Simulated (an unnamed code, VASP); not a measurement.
# One calculation of Ge, two programs

```
Ge
1.0
     0.00000    2.77219    2.82877
     2.77219    0.00000    2.82877
     2.77219    2.77219    0.00000
Ge
2
Direct
  0.50000 0.50000 0.50000
  0.75000 0.75000 0.75000
```

Change from the starting cell: equal xx and yy strain of -2 %, crystal datasets.

Alike in both runs: task electric field gradients; functional PBEsol; k mesh 11 × 11 × 11; occupations fermi-dirac, width 0.05 eV; no spin polarisation.

```csv
,VASP,unnamed code
version,VASP 6.6.1,unnamed code
potentials or method,"VASP PAW PBE potentials, release 64 (Ge_d), cutoff 520 eV","all-electron PAW with datasets made for the crystal, scalar-relativistic"
```

|  | VASP | unnamed code | unnamed code less VASP |
| --- | --- | --- | --- |
| pressure (GPa) | 3.7 | 3.8 | +0.07 |
| traceless stress, the component that is largest in VASP (GPa) | -1.04 | -1.03 | +0.007 |
| size of Vzz on the site where it differs most (V/Å²) | 0.3 | 0.4 | +0.15 |

VASP's potentials were made for PBE, not for PBEsol. The unnamed code ran all-electron here, and VASP with PAW potentials.

Run times:

- unnamed code: 4.6 s of wall time on 1 thread of an Intel Xeon Platinum 8488C (Sapphire Rapids), started by `dft run input.yaml --threads 1 --pin off --max-ram 3072MiB --backend cpu --events-out ev --progress --plain --runs-dir out`.

Each time is that of a single run on a shared host, so it is rough. A run may also have computed things that aren't shown. The unnamed code was a development build. These times show the scale of the cost.
